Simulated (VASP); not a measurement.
A run of VASP 6.6.1:

Contents of POSCAR:

```
Sr
1.0
    4.2453502174      0.0000000000      0.0000000000
   -2.1226751087      3.6765811362      0.0000000000
    0.0000000000      0.0000000000      6.9442500000
Sr
2
Direct
    0.3333333333      0.6666666667      0.2500000000
    0.6666666667      0.3333333333      0.7500000000
```

INCAR.step1

```
SYSTEM = Sr
PREC = Accurate
ENCUT = 520
ISMEAR = 0
SIGMA = 0.15
LREAL = .FALSE.
LASPH = .TRUE.
NELM = 100
NBANDS = 17
GGA = PE
ALGO = Normal
EDIFF = 1E-4
LWAVE = .TRUE.
LCHARG = .FALSE.
```

The input INCAR.step2:

```
SYSTEM = Sr
PREC = Accurate
ENCUT = 520
EDIFF = 1E-7
ISMEAR = 0
SIGMA = 0.15
LREAL = .FALSE.
LASPH = .TRUE.
NELM = 100
ALGO = Normal
ISIF = 2
LWAVE = .FALSE.
LCHARG = .FALSE.
METAGGA = R2SCAN
LMIXTAU = .TRUE.
NBANDS = 17
ISTART = 1
```

File KPOINTS:

```
Automatic mesh
0
G
  12 12 8
  0 0 0
```

Potentials or basis: VASP PAW PBE potentials, release 64 (Sr_sv).

The run is started by

```sh
$ cat potpaw_PBE.64/Sr_sv/POTCAR > POTCAR
$ cp INCAR.step1 INCAR
$ mpirun -np 1 vasp_std > vasp.out
$ cp INCAR.step2 INCAR
$ mpirun -np 1 vasp_std > vasp.out
```

Hardware: 1 thread of Oxide Virtual Turin-like Processor, on a shared host.

**Question.** How long does it take, and how much memory?

**Answer.** It took 10 min on 1 thread of Oxide Virtual Turin-like Processor, with other jobs on the host, peak memory 0.3 GiB. Counts: k points 95.
